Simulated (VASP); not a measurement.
The system is Si3Sn.

```
Si Sn
1.0
     4.03764    0.00000    0.00000
     0.00000    4.03764    0.00000
     0.00000    0.00000    5.74862
Si Sn
3 1
Cartesian
  2.0188 0.0000 4.4529
  2.0188 2.0188 0.0000
  0.0000 2.0188 1.2957
  0.0000 0.0000 2.8743
```

Base run:

| Item | Value |
| --- | --- |
| Program | VASP 6.6.1 |
| Functional | PBEsol |
| Potentials or basis | VASP PAW PBE potentials, release 64 (Si, Sn_d) |
| Cutoff | 500 eV |
| k mesh | 6 × 6 × 4 |
| Occupations | gaussian, width 0.01 eV |
| Spin | no spin polarisation |

Its results: band gap on the k mesh 0.12 eV (least direct gap 0.41 eV); pressure -0.6 GPa; largest force 0.012 eV/Å.

The run is repeated on the same cell with these changes: functional from PBEsol to r2SCAN; cutoff from 500 eV to 550 eV; k mesh from 6 × 6 × 4 to 4 × 4 × 4. What comes out?

Band gap on the k mesh 0.41 eV (least direct gap 0.69 eV); pressure -0.1 GPa; largest force 0.033 eV/Å.

Several settings changed at once.

Caveats: the PAW data sets were made with another functional, which shifts forces and pressure a little; spin-orbit coupling is left out, which moves the levels of the heavy elements.

A k mesh can miss the band edges.

Wall times with 4 atoms in the input: PBEsol single point, 41 s on one MPI rank of Intel Xeon 8481C; r2SCAN single point, 3 min on one MPI rank of Intel Xeon (Emerald Rapids). Launch command: `mpirun -np 1 vasp_std > vasp.out`. The times give a sense of scale, and aren't a controlled comparison. The hosts were shared with other jobs.
